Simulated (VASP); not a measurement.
# Al (Fm-3m) in VASP: single point with r2SCAN+D4

Aim: the single point of Al with r2SCAN+D4.

All numbers are computed with VASP 6.6.1; they aren't measurements. Logs are shortened: lines on timing, memory, paths and dates and some standing lists are left out, and cuts for length are marked.

**1. The cell of the first run**

The structure is cubic, space group Fm-3m (No. 225). The conventional cell has a = 3.975 Å, b = 3.975 Å, c = 3.975 Å, α = 90.00°, β = 90.00°, γ = 90.00°. Within 3.7 Å of Al (site symmetry m-3m) lie 12 Al at 2.81 Å.

**2. Single point, r2SCAN+D4**

Contents of POSCAR:

```
Al
1.0
    2.8105176919      0.0000000000      0.0000000000
    1.4052588460      2.4339797190      0.0000000000
    1.4052588460      0.8113265730      2.2947780861
Al
1
Direct
    0.0000000000      0.0000000000      0.0000000000
```

Contents of INCAR.step1:

```
PREC     = Accurate       # precision mode
ENCUT    = 550            # plane-wave cutoff, eV
ISMEAR   = 0              # smearing method
SIGMA    = 0.05           # smearing width, eV
LREAL    = False          # projectors in reciprocal space
LASPH    = True           # aspherical terms in the spheres
NELM     = 120            # most SCF steps
NBANDS   = 8              # bands
GGA      = PE             # functional
ALGO     = Normal         # electronic algorithm
EDIFF    = 1E-5           # SCF threshold, eV
LWAVE    = True           # write WAVECAR
LCHARG   = False          # write CHGCAR
GGA_COMPAT= False
```

Contents of INCAR.step2:

```
PREC     = Accurate       # precision mode
ENCUT    = 550            # plane-wave cutoff, eV
EDIFF    = 1E-6           # SCF threshold, eV
ISMEAR   = 0              # smearing method
SIGMA    = 0.05           # smearing width, eV
LREAL    = False          # projectors in reciprocal space
LASPH    = True           # aspherical terms in the spheres
NELM     = 120            # most SCF steps
ALGO     = Normal         # electronic algorithm
ISIF     = 2              # what is computed and relaxed
LWAVE    = False          # write WAVECAR
LCHARG   = False          # write CHGCAR
METAGGA  = R2SCAN         # meta-GGA
LMIXTAU  = True         
IVDW     = 13             # dispersion correction
VDW_S6   = 1.0          
VDW_S8   = 0.6018749    
VDW_A1   = 0.51559235   
VDW_A2   = 5.77342911   
NBANDS   = 8              # bands
ISTART   = 1            
GGA_COMPAT= False
```

Contents of KPOINTS:

```
Automatic mesh
0
Gamma
  7 7 7
```

Potentials or basis: VASP PAW PBE potentials, release 64 (Al).

Started as:

```bash
$ cat potpaw_PBE.64/Al/POTCAR > POTCAR
$ cp INCAR.step1 INCAR
$ mpirun -np 1 vasp_std > vasp.out
$ cp INCAR.step2 INCAR
$ mpirun -np 1 vasp_std > vasp.out
```

OUTCAR:

```text
PREC = Accurate
   ENCUT = 550
   EDIFF = 1E-6
   ISMEAR = 0
   LREAL = False
   LASPH = True
   NELM = 120
   ISIF = 2
   METAGGA = R2SCAN
   IVDW = 13
   ISTART = 1

 ion  position               nearest neighbor table
   1  0.000  0.000  0.000-

  LATTYP: Found a face centered cubic cell.
 ALAT       =     3.9746722372

  Lattice vectors:

 A1 = (   2.8105176919,   0.0000000000,   0.0000000000)
 A2 = (   1.4052588460,   2.4339797190,   0.0000000000)
 A3 = (   1.4052588460,   0.8113265730,   2.2947780861)

Analysis of symmetry for initial positions (statically):
=====================================================================
 Subroutine PRICEL returns:
 Original cell was already a primitive cell.

 Routine SETGRP: Setting up the symmetry group for a
 face centered cubic supercell.

 Subroutine GETGRP returns: Found 48 space group operations
 (whereof 48 operations were pure point group operations)
 out of a pool of 48 trial point group operations.

The static configuration has the point symmetry O_h .

Analysis of symmetry for dynamics (positions and initial velocities):
=====================================================================
 Subroutine PRICEL returns:
 Original cell was already a primitive cell.

 Routine SETGRP: Setting up the symmetry group for a
 face centered cubic supercell.

 Subroutine GETGRP returns: Found 48 space group operations
 (whereof 48 operations were pure point group operations)
 out of a pool of 48 trial point group operations.

The dynamic configuration has the point symmetry O_h .

 Subroutine INISYM returns: Found 48 space group operations
 (whereof 48 operations are pure point group operations),
 and found     1 'primitive' translations

----------------------------------------------------------------------------------------

                                     Primitive cell

  volume of cell :      15.6980

  direct lattice vectors                    reciprocal lattice vectors
     2.810517692  0.000000000  0.000000000     0.355806335 -0.205424883 -0.145257328
     1.405258846  2.433979719  0.000000000     0.000000000  0.410849767 -0.145257328
     1.405258846  0.811326573  2.294778086     0.000000000  0.000000000  0.435771984

  length of vectors
     2.810517692  2.810517692  2.810517692     0.435771984  0.435771984  0.435771984

  position of ions in fractional coordinates (direct lattice)
     0.000000000  0.000000000  0.000000000

  ion indices of the primitive-cell ions
   primitive index   ion index
                 1           1

----------------------------------------------------------------------------------------

 KPOINTS: Automatic mesh

Automatic generation of k-mesh.
 Grid dimensions read from file:
 generate k-points for:    7    7    7

 Generating k-lattice:

  Cartesian coordinates                     Fractional coordinates (reciprocal lattice)
     0.050829476 -0.029346412 -0.020751047     0.142857143  0.000000000  0.000000000
     0.000000000  0.058692824 -0.020751047     0.000000000  0.142857143  0.000000000
     0.000000000  0.000000000  0.062253141     0.000000000  0.000000000  0.142857143

  Length of vectors
     0.062253141  0.062253141  0.062253141

  Shift w.r.t. Gamma in fractional coordinates (k-lattice)
     0.000000000  0.000000000  0.000000000

 Subroutine IBZKPT returns following result:
 ===========================================

 Found     20 irreducible k-points:

 Following reciprocal coordinates:
            Coordinates               Weight
  0.000000  0.000000  0.000000      1.000000
  0.142857  0.000000  0.000000      8.000000
  0.285714  0.000000  0.000000      8.000000
  0.428571  0.000000  0.000000      8.000000
  0.142857  0.142857  0.000000      6.000000
  0.285714  0.142857  0.000000     24.000000
[... 12 lines left out ...]
 -0.428571  0.428571  0.142857     24.000000
 -0.285714  0.428571  0.142857     24.000000
   k-points           NKPTS =     20   k-points in BZ     NKDIM =     20   number of bands    NBANDS=      8
   number of dos      NEDOS =    301   number of ions     NIONS =      1
   total plane-waves  NPLWV =  13824
   dimension x,y,z NGX =    24 NGY =   24 NGZ =   24
   dimension x,y,z NGXF=    48 NGYF=   48 NGZF=   48
   ions per type =               1
   NGX,Y,Z   is equivalent  to a cutoff of  14.20, 14.20, 14.20 a.u.
   NGXF,Y,Z  is equivalent  to a cutoff of  28.39, 28.39, 28.39 a.u.
 SYSTEM =  unknown system
   PREC   = accura    normal or accurate (medium, high low for compatibility)
   ISTART =      1    job   : 0-new  1-cont  2-samecut
   ICHARG =      0    charge: 1-file 2-atom 10-const
   ISPIN  =      1    spin polarized calculation?
   LNONCOLLINEAR =      F non collinear calculations
   LSORBIT =      F    spin-orbit coupling
   LASPH  =      T    aspherical Exc in radial PAW
   ENCUT  =  550.0 eV  40.42 Ry    6.36 a.u.   5.37  5.37  5.37*2*pi/ulx,y,z
   NELM   =    120;   NELMIN=  2; NELMDL=  0     # of ELM steps
   EDIFF  = 0.1E-05   stopping-criterion for ELM
   LREAL  =      F    real-space projection
   EDIFFG = 0.1E-04   stopping-criterion for IOM
   NSW    =      0    number of steps for IOM
   IBRION =     -1    ionic relax: 0-MD 1-quasi-New 2-CG
   NFREE  =      0    steps in history (QN), initial steepest desc. (CG)
   ISIF   =      2    stress and relaxation
   ISYM   =      2    0-nonsym 1-usesym 2-fastsym
   POTIM  = 0.5000    time-step for ionic-motion
   TEBEG  =    0.0;   TEEND  =   0.0 temperature during run
   PSTRESS=    0.0 pullay stress
   NELECT =       3.0000    total number of electrons
   NUPDOWN=      -1.0000    fix difference up-down
   EMIN   =  10.00;   EMAX   =-10.00  energy-range for DOS
   EFERMI =   0.00;   METHOD = LEGACY
   ISMEAR =     0;   SIGMA  =   0.05  broadening in eV -4-tet -1-fermi 0-gaus
   EFERMI_NEDOS =   21; number of points for ismear=-14 and -15
   IALGO  =     38    algorithm
   IMIX   =      4    mixing-type and parameters
     AMIX     =   0.40;   BMIX     =  1.00
     AMIX_MAG =   1.60;   BMIX_MAG =  1.00
  volume/ion in A,a.u.               =      15.70       105.94
  Fermi-wavevector in a.u.,A,eV,Ry     =   0.942976  1.781966 12.098349  0.889204
  Thomas-Fermi vector in A             =   2.070638
   LORBIT       =      0    0 simple, 1 ext, 2 COOP (PROOUT), +10 PAW based schemes
   METAGGA = R2SCAN    functional components
   LHFCALC =     F    Hartree Fock is set to
   AEXX    =    0.0000 exact exchange contribution
   IVDW    =    13    specifies the selected vdW correction
   LEPSILON=     F    determine dielectric tensor
   LRPA    =     F    only Hartree local field effects (RPA)
 non-spin polarized calculation
 Gauss-broadening in eV      SIGMA  =   0.05
  energy-cutoff  :      550.00
  volume of cell :       15.70
 maximum number of plane-waves:       471
 NGX is ok and might be reduce to    24

 number of electron       3.0000000 magnetization

 Free energy of the ion-electron system (eV)
  ---------------------------------------------------
  ext. energy  EPLUGINS =         0.00000000
  ---------------------------------------------------
  free energy    TOTEN  =        -6.78974082 eV

  energy without entropy =       -6.78880275  energy(sigma->0) =       -6.78927178

 E-fermi :   8.6173     XC(G=0): -11.0874

 val. band max:        8.6060192267   @ k =  -0.2857   0.2857   0.0000
 cond. band min:       8.9152590344   @ k =  -0.2857   0.4286   0.1429
 fundamental gap:      0.3092398078
 Fermi energy:         8.6172848294

 k-point     1 :       0.0000    0.0000    0.0000
  band No.  band energies     occupation
      1      -3.6459      2.00000
      2      22.1499      0.00000
      3      22.1499      0.00000
      4      22.1499      0.00000
      5      24.4625      0.00000
      6      24.4625      0.00000
      7      24.4625      0.00000
      8      26.2773      0.00000

 k-point     2 :       0.1429    0.0000    0.0000
  band No.  band energies     occupation
      1      -3.0382      2.00000
      2      16.8352      0.00000
      3      21.1687      0.00000
      4      21.1687      0.00000
      5      24.7323      0.00000
      6      26.3028      0.00000
      7      26.3028      0.00000
      8      27.4167      0.00000

 k-point     3 :       0.2857    0.0000    0.0000
  band No.  band energies     occupation
      1      -1.2311      2.00000
      2      10.8960      0.00000
      3      20.4353      0.00000
      4      20.4353      0.00000
      5      24.0991      0.00000
      6      24.0991      0.00000
      7      24.2771      0.00000
      8      28.4901      0.00000

 k-point     4 :       0.4286    0.0000    0.0000
  band No.  band energies     occupation
      1       1.7227      2.00000
      2       5.8316      2.00000
      3      20.6033      0.00000
      4      20.6033      0.00000
      5      21.9382      0.00000
      6      21.9382      0.00000
      7      24.5708      0.00000
      8      26.2242      0.00000

 k-point     5 :       0.1429    0.1429    0.0000
  band No.  band energies     occupation
      1      -2.8362      2.00000
      2      18.9342      0.00000
      3      19.0253      0.00000
      4      19.0253      0.00000
      5      22.7948      0.00000
      6      23.6166      0.00000
      7      28.7461      0.00000
      8      28.7461      0.00000
[... 133 lines left out ...]
 k-point    18 :      -0.4286    0.2857    0.1429
  band No.  band energies     occupation
      1       3.2659      2.00000
      2       7.2837      2.00000
      3      12.7462      0.00000
      4      14.3818      0.00000
      5      23.1568      0.00000
      6      24.5376      0.00000
      7      28.3352      0.00000
      8      32.5399      0.00000

 k-point    19 :      -0.4286    0.4286    0.1429
  band No.  band energies     occupation
      1       4.1961      2.00000
      2       9.6860      0.00000
      3      10.0928      0.00000
      4      12.2519      0.00000
      5      20.5843      0.00000
      6      23.1591      0.00000
      7      30.1621      0.00000
      8      34.3519      0.00000

 k-point    20 :      -0.2857    0.4286    0.1429
  band No.  band energies     occupation
      1       6.4180      2.00000
      2       7.1193      2.00000
      3       8.9153      0.00000
      4      12.3610      0.00000
      5      22.5036      0.00000
      6      27.5032      0.00000
      7      27.9080      0.00000
      8      29.9261      0.00000

------------------------ aborting loop because EDIFF is reached ----------------------------------------

  DFT-D4 for vdW energy calculation

  Edisp (eV):   -0.12374

  FORCE on cell =-STRESS in cart. coord.  units (eV):
  Direction    XX          YY          ZZ          XY          YZ          ZX
  --------------------------------------------------------------------------------------
  -------------------------------------------------------------------------------------
  Total      -0.03229    -0.03229    -0.03229    -0.00000    -0.00000    -0.00000
  in kB      -3.29515    -3.29515    -3.29515    -0.00000    -0.00000    -0.00000
  external pressure =       -3.30 kB  Pullay stress =        0.00 kB

 VOLUME and BASIS-vectors are now :
 -----------------------------------------------------------------------------
  energy-cutoff  :      550.00
  volume of cell :       15.70
      direct lattice vectors                 reciprocal lattice vectors
     2.810517692  0.000000000  0.000000000     0.355806335 -0.205424883 -0.145257328
     1.405258846  2.433979719  0.000000000     0.000000000  0.410849767 -0.145257328
     1.405258846  0.811326573  2.294778086     0.000000000  0.000000000  0.435771984

 POSITION                                       TOTAL-FORCE (eV/Angst)
 -----------------------------------------------------------------------------------
      0.00000      0.00000      0.00000        -0.000000      0.000000      0.000000
 -----------------------------------------------------------------------------------
    total drift:                               -0.000000     -0.000000     -0.000000

  FREE ENERGIE OF THE ION-ELECTRON SYSTEM (eV)
  ---------------------------------------------------
  free  energy   TOTEN  =        -6.9134841086 eV

  energy  without entropy=       -6.9125460391  energy(sigma->0) =       -6.91301507
```

It took 20 s on 1 thread of Intel Xeon (Emerald Rapids), shared host; peak memory 0.13 GiB.

What came out:

```yaml
Free_energy: -6.9135 eV
Pressure: -0.3 GPa
Band_gap_on_the_k_mesh: zero (an odd number of electrons rules out a gap without spin polarisation)
Dispersion_energy_per_atom: -0.124 eV
```

Levels at points of the mesh, in eV from the Fermi level:
```
           k point  band 1  band 2  band 3  band 4  band 5
(0.00, 0.00, 0.00)  -12.26   13.53   13.53   13.53   15.85
```

Caveat: the k points lie up to 0.39 Å⁻¹ apart, too coarse for converged energies and pressures of a metal; the PAW data sets were made with another functional, which shifts forces and pressure a little.

The gap in the log of VASP goes by the Fermi energy; the results here count the filled bands.